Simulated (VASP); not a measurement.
# LiNbO3 (R-3) in VASP: single point with PBE

Aim: the single point of LiNbO3 with PBE.

Program: VASP 6.6.1. These are calculated values, not measurements. Logs are shortened: lines on timing, memory, paths and dates and some standing lists are left out, and cuts for length are marked.

## 1. The cell of the first run

The structure is trigonal, space group R-3 (No. 148). The conventional cell has a = 5.245 Å, b = 5.245 Å, c = 14.451 Å, α = 90.00°, β = 90.00°, γ = 120.00°. Within 2.9 Å of Li (site symmetry 3) lie 6 O at 2.17 to 2.29 Å. Within 2.5 Å of Nb (site symmetry 3) lie 6 O at 1.89 to 2.15 Å. O (site symmetry 1) has 2 Nb at 1.89 to 2.15 Å and 2 Li at 2.17 to 2.29 Å within 2.5 Å.

## 2. Single point, PBE

File INCAR:

```
SYSTEM = LiNbO3
ALGO = Normal
EDIFF = 1E-6
ENCUT = 520
GGA = PE
ISIF = 2
ISMEAR = 0
LASPH = .TRUE.
LCHARG = .FALSE.
LREAL = Auto
LWAVE = .FALSE.
NBANDS = 162
NELM = 100
PREC = Accurate
SIGMA = 0.01
```

File KPOINTS:

```
Automatic mesh
0
Gamma
  2 2 2
  0.5 0.5 0.5
```

File POSCAR:

```
LiNbO3
1.0
   -5.2454048473      3.0284359006     -4.8170482752
    5.2454048473      3.0284359006     -4.8170482752
    0.0000000000     -6.0568718012     -4.8170482752
Li Nb O
8 8 24
Direct
    0.8571095171      0.3571095171      0.8571095171
    0.3571095171      0.8571095171      0.8571095171
    0.8571095171      0.8571095171      0.3571095171
    0.3571095171      0.3571095171      0.3571095171
    0.1428904829      0.6428904829      0.1428904829
    0.6428904829      0.1428904829      0.1428904829
    0.1428904829      0.1428904829      0.6428904829
    0.6428904829      0.6428904829      0.6428904829
    0.6442155897      0.1442155897      0.6442155897
    0.1442155897      0.6442155897      0.6442155897
    0.6442155897      0.6442155897      0.1442155897
    0.1442155897      0.1442155897      0.1442155897
    0.3557844103      0.8557844103      0.3557844103
    0.8557844103      0.3557844103      0.3557844103
    0.3557844103      0.3557844103      0.8557844103
    0.8557844103      0.8557844103      0.8557844103
    0.0846033899      0.3879193337      0.2592391740
    0.5846033899      0.8879193337      0.2592391740
    0.0846033899      0.8879193337      0.7592391740
    0.5846033899      0.3879193337      0.7592391740
    0.8879193337      0.7592391740      0.0846033899
    0.3879193337      0.2592391740      0.0846033899
    0.8879193337      0.2592391740      0.5846033899
    0.3879193337      0.7592391740      0.5846033899
    0.2592391740      0.5846033899      0.8879193337
    0.7592391740      0.0846033899      0.8879193337
    0.2592391740      0.0846033899      0.3879193337
    0.7592391740      0.5846033899      0.3879193337
    0.9153966101      0.6120806663      0.7407608260
    0.4153966101      0.1120806663      0.7407608260
    0.9153966101      0.1120806663      0.2407608260
    0.4153966101      0.6120806663      0.2407608260
    0.1120806663      0.2407608260      0.9153966101
    0.6120806663      0.7407608260      0.9153966101
    0.1120806663      0.7407608260      0.4153966101
    0.6120806663      0.2407608260      0.4153966101
    0.7407608260      0.4153966101      0.1120806663
    0.2407608260      0.9153966101      0.1120806663
    0.7407608260      0.9153966101      0.6120806663
    0.2407608260      0.4153966101      0.6120806663
```

Potentials or basis: VASP PAW PBE potentials, release 64 (Li_sv, Nb_sv, O).

Started as:

```sh
$ cat potpaw_PBE.64/Li_sv/POTCAR potpaw_PBE.64/Nb_sv/POTCAR potpaw_PBE.64/O/POTCAR > POTCAR
$ mpirun -np 1 vasp_std > vasp.out
```

OUTCAR:

```text
SYSTEM = LiNbO3
   EDIFF = 1E-6
   ENCUT = 520
   GGA = PE
   ISIF = 2
   ISMEAR = 0
   LASPH = .TRUE.
   LREAL = Auto
   NELM = 100
   PREC = Accurate

 ion  position               nearest neighbor table
   1  0.857  0.357  0.857-  33 2.17  29 2.17  37 2.17
   2  0.357  0.857  0.857-  34 2.17  30 2.17  38 2.17
   3  0.857  0.857  0.357-  35 2.17  31 2.17  39 2.17
   4  0.357  0.357  0.357-  36 2.17  32 2.17  40 2.17
   5  0.143  0.643  0.143-  21 2.17  17 2.17  25 2.17
   6  0.643  0.143  0.143-  22 2.17  18 2.17  26 2.17
   7  0.143  0.143  0.643-  23 2.17  19 2.17  27 2.17
   8  0.643  0.643  0.643-  24 2.17  20 2.17  28 2.17
   9  0.644  0.144  0.644-  39 1.89  30 1.89  36 1.89  20 2.15  26 2.15  23 2.15
  10  0.144  0.644  0.644-  40 1.89  29 1.89  35 1.89  19 2.15  25 2.15  24 2.15
  11  0.644  0.644  0.144-  37 1.89  32 1.89  34 1.89  18 2.15  28 2.15  21 2.15
  12  0.144  0.144  0.144-  38 1.89  31 1.89  33 1.89  17 2.15  27 2.15  22 2.15
  13  0.356  0.856  0.356-  27 1.89  18 1.89  24 1.89  32 2.15  38 2.15  35 2.15
  14  0.856  0.356  0.356-  28 1.89  17 1.89  23 1.89  31 2.15  37 2.15  36 2.15
  15  0.356  0.356  0.856-  25 1.89  20 1.89  22 1.89  30 2.15  40 2.15  33 2.15
  16  0.856  0.856  0.856-  26 1.89  19 1.89  21 1.89  29 2.15  39 2.15  34 2.15
  17  0.085  0.388  0.259-  14 1.89  12 2.15   5 2.17
  18  0.585  0.888  0.259-  13 1.89  11 2.15   6 2.17
  19  0.085  0.888  0.759-  16 1.89  10 2.15   7 2.17
  20  0.585  0.388  0.759-  15 1.89   9 2.15   8 2.17
  21  0.888  0.759  0.085-  16 1.89  11 2.15   5 2.17
  22  0.388  0.259  0.085-  15 1.89  12 2.15   6 2.17
[... 16 lines left out ...]
  39  0.741  0.915  0.612-   9 1.89  16 2.15   3 2.17
  40  0.241  0.415  0.612-  10 1.89  15 2.15   4 2.17

  LATTYP: Found a trigonal (rhomboedric) cell.
 ALAT       =     7.7388403590
 COS(alpha) =     0.0811677154

  Lattice vectors:

 A1 = (  -5.2454048473,   3.0284359006,  -4.8170482752)
 A2 = (   5.2454048473,   3.0284359006,  -4.8170482752)
 A3 = (   0.0000000000,  -6.0568718012,  -4.8170482752)

Analysis of symmetry for initial positions (statically):
=====================================================================
 Subroutine PRICEL returns following result:

  LATTYP: Found a trigonal (rhomboedric) cell.
 ALAT       =     5.6899365629
 COS(alpha) =     0.5750741206

  Lattice vectors:

 A1 = (   0.0000000000,   3.0284359006,  -4.8170482752)
 A2 = (   2.6227024237,  -1.5142179503,  -4.8170482752)
 A3 = (  -2.6227024236,  -1.5142179503,  -4.8170482752)

   4 primitive cells build up your supercell.

 Routine SETGRP: Setting up the symmetry group for a
 trigonal (rhombohedral) supercell.

 Subroutine GETGRP returns: Found  6 space group operations
 (whereof  6 operations were pure point group operations)
 out of a pool of 12 trial point group operations.

The static configuration has the point symmetry S_6 .

Analysis of symmetry for dynamics (positions and initial velocities):
=====================================================================
 Subroutine PRICEL returns following result:

  LATTYP: Found a trigonal (rhomboedric) cell.
 ALAT       =     5.6899365629
 COS(alpha) =     0.5750741206

  Lattice vectors:

 A1 = (   0.0000000000,   3.0284359006,  -4.8170482752)
 A2 = (   2.6227024237,  -1.5142179503,  -4.8170482752)
 A3 = (  -2.6227024236,  -1.5142179503,  -4.8170482752)

   4 primitive cells build up your supercell.

 Routine SETGRP: Setting up the symmetry group for a
 trigonal (rhombohedral) supercell.

 Subroutine GETGRP returns: Found  6 space group operations
 (whereof  6 operations were pure point group operations)
 out of a pool of 12 trial point group operations.

The dynamic configuration has the point symmetry S_6 .

 Subroutine INISYM returns: Found  6 space group operations
 (whereof  6 operations are pure point group operations),
 and found     4 'primitive' translations

----------------------------------------------------------------------------------------

                                     Primitive cell

  volume of cell :     114.7809

  direct lattice vectors                    reciprocal lattice vectors
     0.000000000  3.028435901 -4.817048275     0.000000000  0.220135637 -0.069198670
     2.622702424 -1.514217950 -4.817048275     0.190643054 -0.110067819 -0.069198670
    -2.622702424 -1.514217950 -4.817048275    -0.190643054 -0.110067819 -0.069198670

  length of vectors
     5.689936563  5.689936563  5.689936563     0.230755617  0.230755617  0.230755617

  position of ions in fractional coordinates (direct lattice)
     0.357109517  0.357109517  0.357109517
     0.642890483  0.642890483  0.642890483
     0.144215590  0.144215590  0.144215590
     0.855784410  0.855784410  0.855784410
     0.213283550  0.562555118  0.955923230
     0.562555118  0.955923230  0.213283550
     0.955923230  0.213283550  0.562555118
     0.786716450  0.437444882  0.044076770
     0.437444882  0.044076770  0.786716450
     0.044076770  0.786716450  0.437444882

  ion indices of the primitive-cell ions
   primitive index   ion index
                 1           1
                 2           7
                 3           9
                 4          15
                 5          20
                 6          23
                 7          26
                 8          29
                 9          33
                10          37

----------------------------------------------------------------------------------------

 KPOINTS: Automatic mesh

Automatic generation of k-mesh.
 Grid dimensions read from file:
 generate k-points for:    2    2    2

 Generating k-lattice:

  Cartesian coordinates                     Fractional coordinates (reciprocal lattice)
    -0.047660764  0.027516955 -0.034599335     0.500000000  0.000000000 -0.000000000
     0.047660764  0.027516955 -0.034599335     0.000000000  0.500000000 -0.000000000
     0.000000000 -0.055033909 -0.034599335    -0.000000000 -0.000000000  0.500000000

  Length of vectors
     0.065006501  0.065006501  0.065006501

  Shift w.r.t. Gamma in fractional coordinates (k-lattice)
     0.500000000  0.500000000  0.500000000

 Subroutine IBZKPT returns following result:
 ===========================================

 Found      2 irreducible k-points:

 Following reciprocal coordinates:
            Coordinates               Weight
  0.250000  0.250000  0.250000      2.000000
 -0.250000  0.250000  0.250000      6.000000
   k-points           NKPTS =      2   k-points in BZ     NKDIM =      2   number of bands    NBANDS=    162
   number of dos      NEDOS =    301   number of ions     NIONS =     40
   total plane-waves  NPLWV = 216000
   dimension x,y,z NGX =    60 NGY =   60 NGZ =   60
   dimension x,y,z NGXF=   120 NGYF=  120 NGZF=  120
   ions per type =               8   8  24
   NGX,Y,Z   is equivalent  to a cutoff of  12.89, 12.89, 12.89 a.u.
   NGXF,Y,Z  is equivalent  to a cutoff of  25.78, 25.78, 25.78 a.u.
 SYSTEM =  LiNbO3
   PREC   = accura    normal or accurate (medium, high low for compatibility)
   ISTART =      0    job   : 0-new  1-cont  2-samecut
   ICHARG =      2    charge: 1-file 2-atom 10-const
   ISPIN  =      1    spin polarized calculation?
   LNONCOLLINEAR =      F non collinear calculations
   LSORBIT =      F    spin-orbit coupling
   LASPH  =      T    aspherical Exc in radial PAW
   ENCUT  =  520.0 eV  38.22 Ry    6.18 a.u.  14.39 14.39 14.39*2*pi/ulx,y,z
   NELM   =    100;   NELMIN=  2; NELMDL= -5     # of ELM steps
   EDIFF  = 0.1E-05   stopping-criterion for ELM
   LREAL  =      T    real-space projection
   EDIFFG = 0.1E-04   stopping-criterion for IOM
   NSW    =      0    number of steps for IOM
   IBRION =     -1    ionic relax: 0-MD 1-quasi-New 2-CG
   NFREE  =      0    steps in history (QN), initial steepest desc. (CG)
   ISIF   =      2    stress and relaxation
   ISYM   =      2    0-nonsym 1-usesym 2-fastsym
   POTIM  = 0.5000    time-step for ionic-motion
   TEBEG  =    0.0;   TEEND  =   0.0 temperature during run
   PSTRESS=    0.0 pullay stress
   NELECT =     272.0000    total number of electrons
   NUPDOWN=      -1.0000    fix difference up-down
   EMIN   =  10.00;   EMAX   =-10.00  energy-range for DOS
   EFERMI =   0.00;   METHOD = LEGACY
   ISMEAR =     0;   SIGMA  =   0.01  broadening in eV -4-tet -1-fermi 0-gaus
   EFERMI_NEDOS =   21; number of points for ismear=-14 and -15
   IALGO  =     38    algorithm
   IMIX   =      4    mixing-type and parameters
     AMIX     =   0.40;   BMIX     =  1.00
     AMIX_MAG =   1.60;   BMIX_MAG =  1.00
  volume/ion in A,a.u.               =      11.48        77.46
  Fermi-wavevector in a.u.,A,eV,Ry     =   1.374953  2.598285 25.721764  1.890496
  Thomas-Fermi vector in A             =   2.500333
   LORBIT       =      0    0 simple, 1 ext, 2 COOP (PROOUT), +10 PAW based schemes
   GGA     = PE    functional components
   LHFCALC =     F    Hartree Fock is set to
   AEXX    =    0.0000 exact exchange contribution
   IVDW    =     0    specifies the selected vdW correction
   LEPSILON=     F    determine dielectric tensor
   LRPA    =     F    only Hartree local field effects (RPA)
 non-spin polarized calculation
 Gauss-broadening in eV      SIGMA  =   0.01
  energy-cutoff  :      520.00
  volume of cell :      459.12
 maximum number of plane-waves:     12372
 NGX is ok and might be reduce to    60
   NGX = 29   NGY = 29   NGZ = 29

 number of electron     272.0000062 magnetization

 Free energy of the ion-electron system (eV)
  ---------------------------------------------------
  ext. energy  EPLUGINS =         0.00000000
  ---------------------------------------------------
  free energy    TOTEN  =      -319.37217673 eV

  energy without entropy =     -319.37217673  energy(sigma->0) =     -319.37217673

 E-fermi :   2.7909     XC(G=0): -10.3240

 val. band max:        2.6751175731   @ k =   0.2500   0.2500   0.2500
 cond. band min:       6.6362042407   @ k =   0.2500   0.2500   0.2500
 fundamental gap:      3.9610866676
 Fermi energy:         2.7908694782

 k-point     1 :       0.2500    0.2500    0.2500
  band No.  band energies     occupation
      1     -51.3595      2.00000
      2     -51.3342      2.00000
      3     -51.3342      2.00000
      4     -51.3342      2.00000
      5     -51.3089      2.00000
      6     -51.3089      2.00000
[... 140 lines left out ...]
    147       7.4881      0.00000
    148       7.4933      0.00000

 k-point     2 :      -0.2500    0.2500    0.2500
  band No.  band energies     occupation
      1     -51.3500      2.00000
      2     -51.3497      2.00000
      3     -51.3342      2.00000
      4     -51.3342      2.00000
      5     -51.3089      2.00000
      6     -51.3089      2.00000
[... 140 lines left out ...]
    147       7.4802      0.00000
    148       7.4944      0.00000
 [bands above 148 left out]

------------------------ aborting loop because EDIFF is reached ----------------------------------------

  FORCE on cell =-STRESS in cart. coord.  units (eV):
  Direction    XX          YY          ZZ          XY          YZ          ZX
  --------------------------------------------------------------------------------------
  -------------------------------------------------------------------------------------
  Total       -0.6955736     -0.6955736     -0.7697269     -0.0000006     -0.0000000      0.0000000
  in kB       -2.4273030     -2.4273030     -2.6860718     -0.0000022     -0.0000000      0.0000000
  external PRESSURE =      -2.5135593 kB  Pullay stress =       0.0000000 kB

 VOLUME and BASIS-vectors are now :
 -----------------------------------------------------------------------------
  energy-cutoff  :      520.00
  volume of cell :      459.12
      direct lattice vectors                 reciprocal lattice vectors
    -5.245404847  3.028435901 -4.817048275    -0.095321527  0.055033909 -0.069198670
     5.245404847  3.028435901 -4.817048275     0.095321527  0.055033909 -0.069198670
     0.000000000 -6.056871801 -4.817048275     0.000000000 -0.110067819 -0.069198670

 POSITION                                       TOTAL-FORCE (eV/Angst)
 -----------------------------------------------------------------------------------
     -2.62270     -1.51422     -9.97769         0.000000      0.000000      0.001395
      2.62270     -1.51422     -9.97769         0.000000      0.000000      0.001395
      0.00000      3.02844     -9.97769         0.000000      0.000000      0.001395
      0.00000      0.00000     -5.16064         0.000000      0.000000      0.001395
      2.62270      1.51422     -4.47346         0.000000      0.000000     -0.001395
     -2.62270      1.51422     -4.47346         0.000000      0.000000     -0.001395
[... 32 lines left out ...]
      0.91604      1.30827    -10.92621        -0.000546      0.001097     -0.002098
      0.91604     -1.72016     -6.10916        -0.000546      0.001097     -0.002098
 -----------------------------------------------------------------------------------
    total drift:                               -0.000000     -0.000000     -0.000000

  FREE ENERGIE OF THE ION-ELECTRON SYSTEM (eV)
  ---------------------------------------------------
  free  energy   TOTEN  =      -319.3721767280 eV

  energy  without entropy=     -319.3721767280  energy(sigma->0) =     -319.37217673
```

Run time: 6.9 min. Hardware: 1 thread of Intel Xeon Platinum 8488C (Sapphire Rapids), shared host; peak memory 0.52 GiB.

What came out:

* Free energy: -319.3722 eV
* Largest force: 0.011 eV/Å
* Band gap on the k mesh: 3.96 eV

Forces in eV/Å, atoms in the order of the input:
```
Li   0.000  0.000  0.001
Li   0.000  0.000  0.001
Li   0.000  0.000  0.001
Li   0.000  0.000  0.001
Li   0.000  0.000 -0.001
Li   0.000  0.000 -0.001
Li   0.000  0.000 -0.001
Li   0.000  0.000 -0.001
Nb   0.000  0.000 -0.011
Nb   0.000  0.000 -0.011
Nb   0.000  0.000 -0.011
Nb   0.000  0.000 -0.011
Nb   0.000  0.000  0.011
Nb   0.000  0.000  0.011
Nb   0.000  0.000  0.011
Nb   0.000  0.000  0.011
O    0.001  0.001  0.002
O    0.001  0.001  0.002
O    0.001  0.001  0.002
O    0.001  0.001  0.002
O   -0.001  0.000  0.002
O   -0.001  0.000  0.002
O   -0.001  0.000  0.002
O   -0.001  0.000  0.002
O    0.001 -0.001  0.002
O    0.001 -0.001  0.002
O    0.001 -0.001  0.002
O    0.001 -0.001  0.002
O   -0.001 -0.001 -0.002
O   -0.001 -0.001 -0.002
O   -0.001 -0.001 -0.002
O   -0.001 -0.001 -0.002
O    0.001  0.000 -0.002
O    0.001  0.000 -0.002
O    0.001  0.000 -0.002
O    0.001  0.000 -0.002
O   -0.001  0.001 -0.002
O   -0.001  0.001 -0.002
O   -0.001  0.001 -0.002
O   -0.001  0.001 -0.002
```

Caveat: the cutoff is under 1.25 times the usual one of these potentials, so pressure, stress and relaxed cells hold a basis-set (Pulay) error.
